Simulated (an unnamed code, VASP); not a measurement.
KBr: VASP beside the unnamed code

Contents of INCAR:

```
  PREC = Accurate
  ENCUT = 500
  EDIFF = 1E-7
  ISMEAR = 0
  SIGMA = 0.01
  LREAL = False
  LASPH = True
  NELM = 120
  ALGO = Normal
  ISIF = 3
  LWAVE = False
  LCHARG = False
  GGA = RP
  IBRION = 2
  NSW = 80
  EDIFFG = -0.005
  GGA_COMPAT = False
  NELMIN = 4
```

Contents of KPOINTS:

```
regular mesh
0
Gamma
  6 6 6
```

The input POSCAR:

```
KBr
1.0
    0.0000000000      3.3000000000      3.3000000000
    3.3000000000      0.0000000000      3.3000000000
    3.3000000000      3.3000000000      0.0000000000
K Br
1 1
Direct
    0.0000000000      0.0000000000      0.0000000000
    0.5000000000      0.5000000000      0.5000000000
```

Input for the unnamed code:

```yaml
crystal:
  lattice:
    bravais: fcc
    a: 6.6
  space_group: 225
  atoms:
    - { symbol: K, position: [0.0, 0.0, 0.0] }
    - { symbol: Br, position: [0.5, 0.0, 0.0] }
  reduce_to_primitive: true
kpoints:
  mp_grid:
    grid: [6, 6, 6]
hamiltonian:
  xc: rpbe
  dispersion: none
  pseudopotentials:
    kind: paw
    paw:
      folder: soft_1
scf:
  occupations:
    method: fixed
relax:
  f_tol: 0.005
  cell: {}
```

Alike in both runs: task relaxation of cell and atoms; functional RPBE; k mesh 6 × 6 × 6; no spin polarisation.

|  | VASP | unnamed code |
| --- | --- | --- |
| version | VASP 6.6.1 | unnamed code |
| potentials or method | VASP PAW PBE potentials, release 64 (K_sv, Br) | plane waves, PAW |
| plane-wave cutoff (eV) | 500 | 420 |
| occupations | gaussian, width 0.01 eV | fixed |
| valence electrons in the cell | 16 | 16 |

```csv
,VASP,unnamed code,unnamed code less VASP
relaxed volume (Å³/atom),41.53,41.41,-0.120
relaxed cell length with the largest relative difference (Å),4.897,4.893,-0.0047
```

VASP's potentials were made for PBE, not for RPBE.

Noted on VASP's run: the volume moved by over 15 %.
